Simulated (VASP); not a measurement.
A run of VASP 6.6.1 is set up as follows.

Contents of POSCAR:

```
KCl
1.0
    3.2093994000      3.2093994000      0.0000000000
   -3.2093994000      3.2093994000      0.0000000000
    0.0000000000      3.2093994000      3.1304078548
K Cl
1 1
Direct
    0.0000000000      0.0000000000      0.0000000000
    0.5000000000      0.5000000000      0.0000000000
```

INCAR.step1

```
ALGO = Normal
EDIFF = 1E-5
ENCUT = 550
GGA = PE
GGA_COMPAT = False
ISMEAR = 0
LASPH = True
LCHARG = False
LREAL = False
LWAVE = True
NBANDS = 15
NELM = 120
PREC = Accurate
SIGMA = 0.01
```

Contents of INCAR.step2:

```
ALGO = Normal
EDIFF = 1E-6
ENCUT = 550
GGA_COMPAT = False
ISIF = 2
ISMEAR = 0
ISTART = 1
LASPH = True
LCHARG = False
LMIXTAU = True
LREAL = False
LWAVE = False
METAGGA = R2SCAN
NBANDS = 15
NELM = 120
PREC = Accurate
SIGMA = 0.01
```

Contents of KPOINTS:

```
k-points
0
Gamma
  6 6 6
```

Potentials or basis: VASP PAW PBE potentials, release 64 (K_sv, Cl).

Launch:

```console
$ cat potpaw_PBE.64/K_sv/POTCAR potpaw_PBE.64/Cl/POTCAR > POTCAR
$ cp INCAR.step1 INCAR
$ mpirun -np 1 vasp_std > vasp.out
$ cp INCAR.step2 INCAR
$ mpirun -np 1 vasp_std > vasp.out
```

Task: Estimate the band gap on the k mesh.

Result: 5.70 eV.

Task: What does it give for the pressure?

Result: -0.6 GPa.

Stress tensor (GPa, compression positive):
```
-0.88  0.00  0.00
 0.00 -0.88  0.00
 0.00  0.00  0.00
```

Caveat: the cell differs from its parent crystal (film at in-plane strain +0.02); the PAW data sets were made with another functional, which shifts forces and pressure a little.

The r2SCAN single point behind this (2 atoms in its input) took 3.8 min on one MPI rank of Intel Xeon 8259CL. The host was shared, so the time is rough.
